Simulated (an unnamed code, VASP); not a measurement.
## HgPt3 in VASP and in the unnamed code

File INCAR:

```
ALGO = Normal ; EDIFF = 1E-6
ENCUT = 570 ; GGA = CA
GGA_COMPAT = F ; ISIF = 2
ISMEAR = 0 ; LASPH = T
LCHARG = F ; LREAL = F
LWAVE = F ; NBANDS = 45
NELM = 120 ; PREC = Accurate
SIGMA = 0.15
```

File KPOINTS:

```
k-points
0
Gamma
  12 12 12
```

File POSCAR:

```
HgPt3
1.0
    3.9726881452      0.0000000000      0.0000000000
    0.0000000000      4.2706397561      0.0000000000
    0.0000000000      0.0000000000      3.9726881452
Hg Pt
1 3
Direct
    0.0000000000      0.0000000000      0.0000000000
    0.0000000000      0.5000000000      0.5000000000
    0.5000000000      0.5000000000      0.0000000000
    0.5000000000      0.0000000000      0.5000000000
```

Input for the unnamed code:

```yaml
crystal:
  lattice:
    - [3.9726881452, 0.0, 0.0]
    - [0.0, 4.2706397561, 0.0]
    - [0.0, 0.0, 3.9726881452]
  atoms:
    - { symbol: Hg, position: [0.0, 0.0, 0.0] }
    - { symbol: Pt, position: [0.0, 0.5, 0.5] }
    - { symbol: Pt, position: [0.5, 0.5, 0.0] }
    - { symbol: Pt, position: [0.5, 0.0, 0.5] }
basis:
  ecutwfc: 420
kpoints:
  mp_grid: { grid: [12, 12, 12] }
hamiltonian:
  xc: lda
scf:
  occupations: { method: gaussian, width: 0.15 }
output:
  forces: true
  stress: true
  eigenvalues: true
```

Change from the starting cell: strain +0.0750 x Voigt [0, 1, 0, 0, 0, 0], atoms carried along.

Alike in both runs: task single point; functional LDA; k mesh 12 × 12 × 12; occupations gaussian, width 0.15 eV; no spin polarisation.

|  | VASP | unnamed code |
| --- | --- | --- |
| version | VASP 6.6.1 | unnamed code |
| potentials or method | VASP PAW LDA potentials, release 64 (Hg_sv_GW, Pt_sv_GW) | scalar-relativistic, plane waves, PAW |
| plane-wave cutoff (eV) | 570 | 420 |
| valence electrons in the cell | 74 | 74 |

|  | VASP | unnamed code | unnamed code less VASP |
| --- | --- | --- | --- |
| gap on the k mesh at the Fermi level (eV) | none | none | - |
| pressure (GPa) | -14.4 | -14.2 | +0.18 |
| traceless stress, the component that is largest in VASP (GPa) | -2.43 | -2.46 | -0.028 |

LDA's correlation is that of Perdew and Zunger in VASP and of Perdew and Wang (1992) in the unnamed code. A gap of «none» marks a metal or a gap that the smearing closes.

Spin-orbit coupling is off throughout.
